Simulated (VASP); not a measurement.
Here is a VASP 6.6.1 calculation.

The input POSCAR:

```
Ni3Ge
1.0
    3.5326168936      0.0000000000      0.0000000000
    0.0000000000      3.5326168936      0.0000000000
    0.0000000000      0.0000000000      3.5326168936
Ni Ge
3 1
Direct
    0.5000000000      0.0000000000      0.5000000000
    0.0000000000      0.5000000000      0.5000000000
    0.5000000000      0.5000000000      0.0000000000
    0.0000000000      0.0000000000      0.0000000000
```

INCAR.step1

```
SYSTEM = Ni3Ge
PREC = Accurate ; ENCUT = 520
ISMEAR = 0 ; SIGMA = 0.1
LREAL = .False. ; LASPH = .True.
NELM = 100 ; NBANDS = 30
GGA = PE ; ALGO = Normal
EDIFF = 1E-4 ; LWAVE = .True.
LCHARG = .False.
```

File INCAR.step2:

```
SYSTEM = Ni3Ge
PREC = Accurate ; ENCUT = 520
EDIFF = 1E-6 ; ISMEAR = 0
SIGMA = 0.1 ; LREAL = .False.
LASPH = .True. ; NELM = 100
ALGO = Normal ; ISIF = 2
LWAVE = .False. ; LCHARG = .False.
METAGGA = R2SCAN ; LMIXTAU = .True.
NBANDS = 30 ; ISTART = 1
```

The input KPOINTS:

```
Automatic mesh
0
Gamma
  14 14 14
  0 0 0
```

Potentials or basis: VASP PAW PBE potentials, release 64 (Ni, Ge_d).

The run is started by

```console
$ cat potpaw_PBE.64/Ni/POTCAR potpaw_PBE.64/Ge_d/POTCAR > POTCAR
$ cp INCAR.step1 INCAR
$ mpirun -np 1 vasp_std > vasp.out
$ cp INCAR.step2 INCAR
$ mpirun -np 1 vasp_std > vasp.out
```

Predict the band gap on the k mesh.

zero (bands 22 and 23 overlap by 0.26 eV).

Predict the pressure.

0.4 GPa.

Caveat: the PAW data sets were made with another functional, which shifts forces and pressure a little. Spin polarisation is off, so any magnetic state and its effect on volume and gap are missing.

Cost: the r2SCAN single point behind this (4 atoms in its input) took 16 min on one MPI rank of AMD EPYC 7571. The host was shared with other jobs, which can slow a run.
